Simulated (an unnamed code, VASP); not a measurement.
**Two plane-wave programs on PbSeS**

```xyz
3
Lattice="3.8024 0.0000 0.0000 -1.9012 3.2930 0.0000 0.0000 0.0000 30.6034" Properties=species:S:1:pos:R:3 pbc="T T T"
Pb    0.0000    2.1953    9.0700
S     1.9012    1.0977   10.6957
Se    1.9012    1.0977    7.2343
```

Alike in both runs: task single point; functional r2SCAN; k mesh 12 × 12 × 1; occupations fermi-dirac, width 0.02 eV; no spin polarisation.

|  | VASP | unnamed code |
| --- | --- | --- |
| version | VASP 6.6.1 | unnamed code |
| potentials or method | VASP PAW PBE potentials, release 64 (Pb_d, S, Se) | plane waves, PAW |
| plane-wave cutoff (eV) | 520 | 500 |
| valence electrons in the cell | 26 | 36 |

VASP gave:

| Item | Value |
| --- | --- |
| rms of the force components (eV/Å) | 0.009 |

Question: Which values does the unnamed code return?

Answer: rms of the force components (eV/Å): 0.001.

VASP's potentials were made for PBE, not for r2SCAN. Atom by atom the forces differ by 0.010 eV/Å (rms over components). VASP's potentials hold 26 valence electrons a cell and the unnamed code's 36, so a difference there can come from the potentials and not from the codes.

Spin-orbit coupling is off throughout.

Time and hardware:

- unnamed code: 29 s of wall time on 2 threads of an Arm Neoverse V1, started by `dft run input.yaml --threads 2 --pin off --max-ram 2764MiB --backend cpu --events-out ev --progress --plain --runs-dir out`.

Each time is that of a single run on a shared host, so it is rough. A run may also have computed things that aren't shown. The unnamed code was a development build. These times show the scale of the cost.
